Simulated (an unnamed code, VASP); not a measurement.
# One calculation of Bi2Te3, two programs

```xyz
5
Lattice="2.0787 1.1425 10.1311 -2.3073 1.1864 10.1749 -0.0763 -2.6339 10.1910" Properties=species:S:1:pos:R:3 pbc="T T T"
Bi   -0.1220   -0.1220   12.1988
Bi   -0.1830   -0.1830   18.2982
Te    0.0000    0.0000    0.0000
Te   -0.0639   -0.0639    6.3891
Te   -0.2411   -0.2411   24.1079
```

Change from the starting cell: equal xy, yz and zx shear strains of -2 %, crystal datasets.

Alike in both runs: task electric field gradients; functional PBE; k mesh 7 × 7 × 7; occupations fermi-dirac, width 0.08 eV; no spin polarisation.

```csv
,VASP,unnamed code
version,VASP 6.6.1,unnamed code
potentials or method,"VASP PAW PBE potentials, release 64 (Bi_d, Te), cutoff 520 eV","all-electron PAW with datasets made for the crystal, scalar-relativistic"
```

The unnamed code gave:

```
pressure (GPa)                                                : 2.0
traceless stress, the component that is largest in VASP (GPa) : 1.13
rms of the force components (eV/Å)                            : 0.063
size of Vzz on the site where it differs most (V/Å²)          : 99.9
```

Task: What did VASP give for the same quantities?

Result: Pressure (GPa): 1.9; traceless stress, the component that is largest in VASP (GPa): 1.13; rms of the force components (eV/Å): 0.062; size of Vzz on the site where it differs most (V/Å²): 95.6.

Atom by atom the forces differ by 0.005 eV/Å (rms over components). The unnamed code ran all-electron here, and VASP with PAW potentials.

Neither program's run includes spin-orbit coupling.

Run times:

|  | VASP | unnamed code |
| --- | --- | --- |
| wall time | not given | 54 s |
| run on | 4 cores (one MPI rank each) | 2 threads |
| processor | virtual AMD Turin | Arm Neoverse V1 |
| launch command | `mpirun -np 4 vasp_std > vasp.out` | `dft run input.yaml --threads 2 --pin off --max-ram 6144MiB --backend cpu --events-out ev --progress --plain --runs-dir out` |

Each run was timed once on a shared host, so it is rough. A time includes anything else that the run computed. The unnamed code was a development build.
